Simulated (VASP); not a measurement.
Wanted: the native input for a VASP 6.6.1 run.

| Item | Value |
| --- | --- |
| Task | single point |
| Functional | PBEsol |
| Dispersion | D4 |
| Potentials or basis | VASP PAW PBE potentials, release 64 (S, Mo_sv) |
| Cutoff | 400 eV |
| k mesh | 12 × 12 × 1 |
| Occupations | gaussian, width 0.03 eV |
| Spin | no spin polarisation |
| Dipole correction | yes |
| Further INCAR settings | ALGO = Normal; EDIFF = 1e-06; NBANDS = 20; NELMDL = -8 |

The structure of MoS2 lies in POSCAR:

```
MoS2
1.0
    3.1250607412      0.0000000000      0.0000000000
   -1.5625303706      2.7063819903      0.0000000000
    0.0000000000      0.0000000000     30.0399999981
S Mo
2 1
Direct
    0.6666666667      0.3333333333      0.2329760120
    0.6666666667      0.3333333333      0.3369307790
    0.3333333333      0.6666666667      0.2849533955
```

The input as run:

INCAR

```
PREC = Accurate ; ENCUT = 400
EDIFF = 1E-6 ; ISMEAR = 0
SIGMA = 0.03 ; LREAL = False
LASPH = True ; NELM = 120
ALGO = Normal ; ISIF = 2
LWAVE = False ; LCHARG = True
LDIPOL = True ; IDIPOL = 3
DIPOL = 0.5 0.5 0.285 ; GGA = PS
IVDW = 13 ; LELF = True
LVHAR = True ; LVACPOTAV = True
NBANDS = 20 ; GGA_COMPAT = False
NELMDL = -8
```

KPOINTS

```
Automatic mesh
0
Gamma
  12 12 1
```

Potentials or basis: VASP PAW PBE potentials, release 64 (S, Mo_sv).

Run with:

```bash
$ cat potpaw_PBE.64/S/POTCAR potpaw_PBE.64/Mo_sv/POTCAR > POTCAR
$ mpirun -np 1 vasp_std > vasp.out
```

It gave:

```json
{"Band gap on the k mesh": "1.87 eV", "Dispersion energy per atom": "-0.171 eV"}
```

Wall time 2.3 min on 1 thread of Intel Xeon 8481C, on a shared host, peak memory 0.29 GiB.
